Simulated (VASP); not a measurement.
A run of VASP 6.6.1 is set up as follows.

INCAR

```
ALGO     = Normal         # electronic algorithm
EDIFF    = 1E-6           # SCF threshold, eV
ENCUT    = 600            # plane-wave cutoff, eV
GGA      = PE             # functional
GGA_COMPAT= False        
ISIF     = 2              # what is computed and relaxed
ISMEAR   = 0              # smearing method
LASPH    = True           # aspherical terms in the spheres
LCHARG   = False          # write CHGCAR
LREAL    = False          # projectors in reciprocal space
LWAVE    = False          # write WAVECAR
NBANDS   = 24             # bands
NELM     = 120            # most SCF steps
PREC     = Accurate       # precision mode
SIGMA    = 0.01           # smearing width, eV
```

File KPOINTS:

```
k-points
0
Gamma
  4 4 4
```

File POSCAR:

```
Rb2ClF
1.0
    2.1475516685      1.2398895339      7.1333826975
   -2.1475516685      1.2398895339      7.1333826975
    0.0000000000     -2.4797790678      7.1333826975
F Cl Rb
1 1 2
Direct
    1.0000000000      0.0000000000      0.0000000000
    0.5000000000      0.5000000000      0.5000000000
    0.2633912844      0.2633912844      0.2633912844
    0.7366087156      0.7366087156      0.7366087156
```

Potentials or basis: VASP PAW PBE potentials, release 64 (F, Cl, Rb_sv).

The run is started by

```console
$ cat potpaw_PBE.64/F/POTCAR potpaw_PBE.64/Cl/POTCAR potpaw_PBE.64/Rb_sv/POTCAR > POTCAR
$ mpirun -np 1 vasp_std > vasp.out
```

(1) Estimate the largest force.

(2) Predict the band gap on the k mesh.

Results:

(1) 0.093 eV/Å.

(2) 4.88 eV.

Caveat: the k points lie up to 0.43 Å⁻¹ apart.

Timing: the PBE single point behind this (4 atoms in its input) took 2.1 min of wall time on one MPI rank of Intel Xeon (Emerald Rapids). The host was shared with other jobs.
